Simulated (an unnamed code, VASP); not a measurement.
**TiTe2: VASP beside the unnamed code**

```
Ti Te
1.0
     3.69701   -0.02074    0.02359
    -1.83040    3.21214   -0.02442
    -0.04069    0.02544    6.38882
Ti Te
1 2
Cartesian
  0.0406 -0.0591 0.0212
  1.8841 1.0047 1.7613
  0.0230 2.0940 4.6691
```

Alike in both runs: functional PBE; dispersion D3(BJ); k mesh 14 × 14 × 8; occupations fermi-dirac, width 0.15 eV; no spin polarisation.

The unnamed code relaxed the structure, and its values are those at the end. VASP's run is a single point on that final structure, the one shown.

|  | VASP | unnamed code |
| --- | --- | --- |
| version | VASP 6.6.1 | unnamed code |
| potentials or method | VASP PAW PBE potentials, release 64 (Ti_sv, Te) | scalar-relativistic, plane waves, PAW |
| plane-wave cutoff (eV) | 520 | 420 |
| valence electrons in the cell | 24 | 44 |

```tsv
	VASP	unnamed code	unnamed code less VASP
gap on the k mesh at the Fermi level (eV)	none	none	-
pressure (GPa)	0.0	0.0	+0.03
rms of the force components (eV/Å)	0.005	0.000	-0.0042
```

A gap of «none» marks a metal or a gap that the smearing closes. VASP's potentials hold 24 valence electrons a cell and the unnamed code's 44, so a difference there can come from the potentials and not from the codes.

Neither program's run includes spin-orbit coupling.

Run times:

- unnamed code: 8.5 min of wall time on 2 threads of an Intel Xeon at 2.7 GHz, started by `dft run input.yaml --threads 2 --pin off --max-ram 5120MiB --backend cpu --events-out ev --progress --plain --runs-dir out`.

Each time is that of a single run on a host shared with other jobs, which can slow it. The unnamed code's time covers its whole relaxation, of 6 steps. The unnamed code was a development build. These times show the scale of the cost.
